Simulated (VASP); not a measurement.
# CdO2 (I-42d) in VASP: relaxation of cell and atoms with PBEsol

Aim: the relaxation of cell and atoms of CdO2 with PBEsol.

All numbers are computed with VASP 6.6.1; they aren't measurements. Logs are shortened: lines on timing, memory, paths and dates and some standing lists are left out, and cuts for length are marked.

### Step 1. The cell of the first run

It takes space group I-42d (No. 122, tetragonal). Conventional cell: a = 4.747 Å, b = 4.747 Å, c = 7.005 Å, α = 90.00°, β = 90.00°, γ = 90.00°. Cd (site symmetry -4) has 4 O at 1.54 Å within 2.1 Å. O (site symmetry 2) has 2 Cd at 1.54 Å within 2.1 Å.

### Step 2. Relaxation of cell and atoms, PBEsol

The input, INCAR:

```
ALGO = Normal ; EDIFF = 1E-7
EDIFFG = -0.01 ; ENCUT = 600
GGA = PS ; IBRION = 2
ISIF = 3 ; ISMEAR = -1
LASPH = True ; LCHARG = False
LREAL = False ; LWAVE = False
NELM = 60 ; NSW = 100
PREC = Accurate ; SIGMA = 0.03
```

The input, KPOINTS:

```
k-points
0
Gamma
  6 6 6
```

The input, POSCAR:

```
CdO2
1.0
   -2.3736293100      2.3736293100      3.5027012500
    2.3736293100     -2.3736293100      3.5027012500
    2.3736293100      2.3736293100     -3.5027012500
Cd O
2 4
Direct
    0.0000000000      0.0000000000      0.0000000000
    0.7500000000      0.2500000000      0.5000000000
    0.3750000000      0.2217861300      0.3467861300
    0.9717861300      0.6250000000      0.8467861300
    0.7782138700      0.1250000000      0.1532138700
    0.8750000000      0.0282138700      0.6532138700
```

Potentials or basis: VASP PAW PBE potentials, release 64 (Cd, O).

Run with:

```sh
> cat potpaw_PBE.64/Cd/POTCAR potpaw_PBE.64/O/POTCAR > POTCAR
> mpirun -np 1 vasp_std > vasp.out
```

OUTCAR:

```text
EDIFF = 1E-7
   EDIFFG = -0.01
   ENCUT = 600
   GGA = PS
   IBRION = 2
   ISIF = 3
   ISMEAR = -1
   LASPH = True
   LREAL = False
   NELM = 60
   NSW = 100
   PREC = Accurate

 ion  position               nearest neighbor table
   1  0.000  0.000  0.000-   5 1.54   6 1.54   3 1.54   4 1.54   2 2.95   2 2.95   2 2.95   2 2.95

   2  0.750  0.250  0.500-   5 1.54   6 1.54   3 1.54   4 1.54   1 2.95   1 2.95   1 2.95   1 2.95

   3  0.375  0.222  0.347-   1 1.54   2 1.54
   4  0.972  0.625  0.847-   1 1.54   2 1.54
   5  0.778  0.125  0.153-   1 1.54   2 1.54
   6  0.875  0.028  0.653-   1 1.54   2 1.54

  LATTYP: Found a body centered tetragonal cell.
 ALAT       =     4.7472586200
 C/A-ratio  =     1.4756732381

  Lattice vectors:

 A1 = (  -2.3736293100,   2.3736293100,   3.5027012500)
 A2 = (   2.3736293100,  -2.3736293100,   3.5027012500)
 A3 = (   2.3736293100,   2.3736293100,  -3.5027012500)

Analysis of symmetry for initial positions (statically):
=====================================================================
 Subroutine PRICEL returns:
 Original cell was already a primitive cell.

 Routine SETGRP: Setting up the symmetry group for a
 body centered tetragonal supercell.

 Subroutine GETGRP returns: Found  8 space group operations
 (whereof  4 operations were pure point group operations)
 out of a pool of 16 trial point group operations.

The static configuration has the point symmetry S_4 .
 The point group associated with its full space group is D_2d.

Analysis of symmetry for dynamics (positions and initial velocities):
=====================================================================
 Subroutine PRICEL returns:
 Original cell was already a primitive cell.

 Routine SETGRP: Setting up the symmetry group for a
 body centered tetragonal supercell.

 Subroutine GETGRP returns: Found  8 space group operations
 (whereof  4 operations were pure point group operations)
 out of a pool of 16 trial point group operations.

The dynamic configuration has the point symmetry S_4 .
 The point group associated with its full space group is D_2d.

 Subroutine INISYM returns: Found  8 space group operations
 (whereof  4 operations are pure point group operations),
 and found     1 'primitive' translations

----------------------------------------------------------------------------------------

                                     Primitive cell

  volume of cell :      78.9385

  direct lattice vectors                    reciprocal lattice vectors
    -2.373629310  2.373629310  3.502701250     0.000000000  0.210647888  0.142746973
     2.373629310 -2.373629310  3.502701250     0.210647888  0.000000000  0.142746973
     2.373629310  2.373629310 -3.502701250     0.210647888  0.210647888  0.000000000

  length of vectors
     4.851509894  4.851509894  4.851509894     0.254458702  0.254458702  0.297901099

  position of ions in fractional coordinates (direct lattice)
     0.000000000  0.000000000  0.000000000
     0.750000000  0.250000000  0.500000000
     0.375000000  0.221786130  0.346786130
     0.971786130  0.625000000  0.846786130
     0.778213870  0.125000000  0.153213870
     0.875000000  0.028213870  0.653213870

  ion indices of the primitive-cell ions
   primitive index   ion index
                 1           1
                 2           2
                 3           3
                 4           4
                 5           5
                 6           6

----------------------------------------------------------------------------------------

 KPOINTS: k-points

Automatic generation of k-mesh.
 Grid dimensions read from file:
 generate k-points for:    6    6    6

 Generating k-lattice:

  Cartesian coordinates                     Fractional coordinates (reciprocal lattice)
     0.000000000  0.035107981  0.023791162     0.166666667  0.000000000  0.000000000
     0.035107981  0.000000000  0.023791162     0.000000000  0.166666667  0.000000000
     0.035107981  0.035107981  0.000000000     0.000000000  0.000000000  0.166666667

  Length of vectors
     0.042409784  0.042409784  0.049650183

  Shift w.r.t. Gamma in fractional coordinates (k-lattice)
     0.000000000  0.000000000  0.000000000

 Subroutine IBZKPT returns following result:
 ===========================================

 Found     30 irreducible k-points:

 Following reciprocal coordinates:
            Coordinates               Weight
  0.000000  0.000000  0.000000      1.000000
  0.166667  0.000000  0.000000      8.000000
  0.333333  0.000000  0.000000      8.000000
  0.500000 -0.000000  0.000000      4.000000
  0.166667  0.166667  0.000000      8.000000
  0.333333  0.166667 -0.000000     16.000000
[... 16 lines left out ...]
 -0.333333 -0.333333  0.166667      8.000000
 -0.166667 -0.333333  0.166667      8.000000
 [... further k-points ...]
   k-points           NKPTS =     30   k-points in BZ     NKDIM =     30   number of bands    NBANDS=     28
   number of dos      NEDOS =    301   number of ions     NIONS =      6
   total plane-waves  NPLWV =  64000
   dimension x,y,z NGX =    40 NGY =   40 NGZ =   40
   dimension x,y,z NGXF=    80 NGYF=   80 NGZF=   80
   ions per type =               2   4
   NGX,Y,Z   is equivalent  to a cutoff of  13.71, 13.71, 13.71 a.u.
   NGXF,Y,Z  is equivalent  to a cutoff of  27.41, 27.41, 27.41 a.u.
 SYSTEM =  unknown system
   PREC   = accura    normal or accurate (medium, high low for compatibility)
   ISTART =      0    job   : 0-new  1-cont  2-samecut
   ICHARG =      2    charge: 1-file 2-atom 10-const
   ISPIN  =      1    spin polarized calculation?
   LNONCOLLINEAR =      F non collinear calculations
   LSORBIT =      F    spin-orbit coupling
   LASPH  =      T    aspherical Exc in radial PAW
   ENCUT  =  600.0 eV  44.10 Ry    6.64 a.u.   9.69  9.69  9.69*2*pi/ulx,y,z
   NELM   =     60;   NELMIN=  2; NELMDL= -5     # of ELM steps
   EDIFF  = 0.1E-06   stopping-criterion for ELM
   LREAL  =      F    real-space projection
   EDIFFG = -.1E-01   stopping-criterion for IOM
   NSW    =    100    number of steps for IOM
   IBRION =      2    ionic relax: 0-MD 1-quasi-New 2-CG
   NFREE  =      1    steps in history (QN), initial steepest desc. (CG)
   ISIF   =      3    stress and relaxation
   ISYM   =      2    0-nonsym 1-usesym 2-fastsym
   POTIM  = 0.5000    time-step for ionic-motion
   TEBEG  =    0.0;   TEEND  =   0.0 temperature during run
   PSTRESS=    0.0 pullay stress
   NELECT =      48.0000    total number of electrons
   NUPDOWN=      -1.0000    fix difference up-down
   EMIN   =  10.00;   EMAX   =-10.00  energy-range for DOS
   EFERMI =   0.00;   METHOD = LEGACY
   ISMEAR =    -1;   SIGMA  =   0.03  broadening in eV -4-tet -1-fermi 0-gaus
   EFERMI_NEDOS =   21; number of points for ismear=-14 and -15
   IALGO  =     38    algorithm
   IMIX   =      4    mixing-type and parameters
     AMIX     =   0.40;   BMIX     =  1.00
     AMIX_MAG =   1.60;   BMIX_MAG =  1.00
  volume/ion in A,a.u.               =      13.16        88.78
  Fermi-wavevector in a.u.,A,eV,Ry     =   1.386944  2.620944 26.172356  1.923614
  Thomas-Fermi vector in A             =   2.511212
   LORBIT       =      0    0 simple, 1 ext, 2 COOP (PROOUT), +10 PAW based schemes
   GGA     = PS    functional components
   LHFCALC =     F    Hartree Fock is set to
   AEXX    =    0.0000 exact exchange contribution
   IVDW    =     0    specifies the selected vdW correction
   LEPSILON=     F    determine dielectric tensor
   LRPA    =     F    only Hartree local field effects (RPA)
 conjugate gradient relaxation of ions
 non-spin polarized calculation
  energy-cutoff  :      600.00
  volume of cell :       78.94
 maximum number of plane-waves:      2670
   NGX = 19   NGY = 19   NGZ = 19

--------------------------------------- Ionic step        1  -------------------------------------------

 number of electron      47.9999990 magnetization

 Free energy of the ion-electron system (eV)
  ---------------------------------------------------
  ext. energy  EPLUGINS =         0.00000000
  ---------------------------------------------------
  free energy    TOTEN  =        15.75177198 eV

  energy without entropy =       15.76281378  energy(sigma->0) =       15.75729288

 E-fermi :   3.4039     XC(G=0):  -9.7837

 val. band max:        3.3252696013   @ k =  -0.3333   0.5000   0.3333
 cond. band min:       3.4136084695   @ k =  -0.3333   0.1667   0.0000
 fundamental gap:      0.0883388682
 Fermi energy:         3.4039448447

 k-point     1 :       0.0000    0.0000    0.0000
  band No.  band energies     occupation
      1     -20.1522      2.00000
      2     -19.8244      2.00000
      3     -19.7919      2.00000
      4     -19.7919      2.00000
      5     -12.7193      2.00000
      6     -12.4208      2.00000
[... 2355 lines left out ...]
     27       2.9226      0.00000
     28       5.0335      0.00000

 [... further k-points ...]

[... ionic steps 4 to 29 ...]

--------------------------------------- Ionic step       30  -------------------------------------------

 number of electron      48.0000001 magnetization

------------------------ aborting loop because EDIFF is reached ----------------------------------------

  FORCE on cell =-STRESS in cart. coord.  units (eV):
  Direction    XX          YY          ZZ          XY          YZ          ZX
  --------------------------------------------------------------------------------------
  -------------------------------------------------------------------------------------
  Total        0.1184546      0.1184546     -0.1738656      0.0000000      0.0000000      0.0000000
  in kB        2.8369143      2.8369143     -4.1639713      0.0000000      0.0000000      0.0000000
  external PRESSURE =       0.5032858 kB  Pullay stress =       0.0000000 kB
[... 65 lines left out ...]
  energy  without entropy=      -23.4129250787  energy(sigma->0) =      -23.41757300

--------------------------------------- Ionic step       32  -------------------------------------------

 number of electron      47.9999999 magnetization

 Free energy of the ion-electron system (eV)
  ---------------------------------------------------
  ext. energy  EPLUGINS =         0.00000000
  ---------------------------------------------------
  free energy    TOTEN  =       -23.42242787 eV

  energy without entropy =      -23.41285654  energy(sigma->0) =      -23.41764220

 E-fermi :   1.9347     XC(G=0): -12.0223

 val. band max:        1.9203312306   @ k =   0.5000  -0.0000   0.0000
 cond. band min:       1.9722835544   @ k =   0.5000  -0.0000   0.0000
 fundamental gap:      0.0519523238
 Fermi energy:         1.9346927489

 k-point     1 :       0.0000    0.0000    0.0000
  band No.  band energies     occupation
      1     -17.4118      2.00000
      2     -16.6046      2.00000
      3     -12.8161      2.00000
      4     -12.8161      2.00000
      5      -5.4589      2.00000
      6      -5.4589      2.00000
[... 768 lines left out ...]
  FREE ENERGIE OF THE ION-ELECTRON SYSTEM (eV)
  ---------------------------------------------------
  free  energy   TOTEN  =       -23.4224278737 eV

  energy  without entropy=      -23.4128565361  energy(sigma->0) =      -23.41764220

 reached required accuracy - stopping structural energy minimisation
```

Run time: 19 min. Hardware: 1 thread of Intel Xeon 6975P-C (Granite Rapids), shared host; peak memory 0.3 GiB.

Results:

* Free energy: -23.4224 eV
* Relaxed volume: 11.16 Å³/atom
* Relaxed cell: a = 4.619 Å, b = 4.619 Å, c = 4.619 Å, α = 99.56°, β = 99.56°, γ = 131.91°
* Space group after relaxing (to 0.1 Å): I-42d (No. 122)
* Pressure after relaxing: 0.0 GPa
* Band gap on the k mesh: 0.05 eV

Final structure:
```cif
data_structure
_symmetry_space_group_name_H-M 'P 1'
_symmetry_Int_Tables_number 1
_cell_length_a 4.6187
_cell_length_b 4.6187
_cell_length_c 4.6187
_cell_angle_alpha 99.556
_cell_angle_beta 99.556
_cell_angle_gamma 131.910
_cell_volume 66.96
loop_
_atom_site_label
_atom_site_type_symbol
_atom_site_fract_x
_atom_site_fract_y
_atom_site_fract_z
_atom_site_occupancy
Cd1 Cd 0.00000 0.00000 0.00000 1
Cd2 Cd 0.75000 0.25000 0.50000 1
O1 O 0.37500 0.41386 0.53886 1
O2 O 0.16386 0.62500 0.03886 1
O3 O 0.58614 0.12500 0.96114 1
O4 O 0.87500 0.83614 0.46114 1
```

Levels at points of the mesh, in eV from the valence-band top:
```
           k point  band 21  band 22  band 23  band 24  band 25  band 26  band 27  band 28
(0.00, 0.00, 0.00)    -0.98    -0.65    -0.53    -0.35     1.00     2.59     3.05     4.00
(0.50, 0.00, 0.00)    -1.18    -1.06    -0.21     0.00     0.05     0.22     5.14     5.73
(0.50, 0.50, 0.00)    -0.57    -0.57    -0.19    -0.19     2.91     2.91     5.17     5.17
(0.50, 0.50, 0.50)    -0.50    -0.50    -0.06    -0.06     3.01     3.01     7.26     7.26
```

Caveat: the volume moved by over 15 % at a fixed basis, so the end points are rough; the PAW data sets were made with another functional, which shifts forces and pressure a little. A k mesh can miss the band edges.
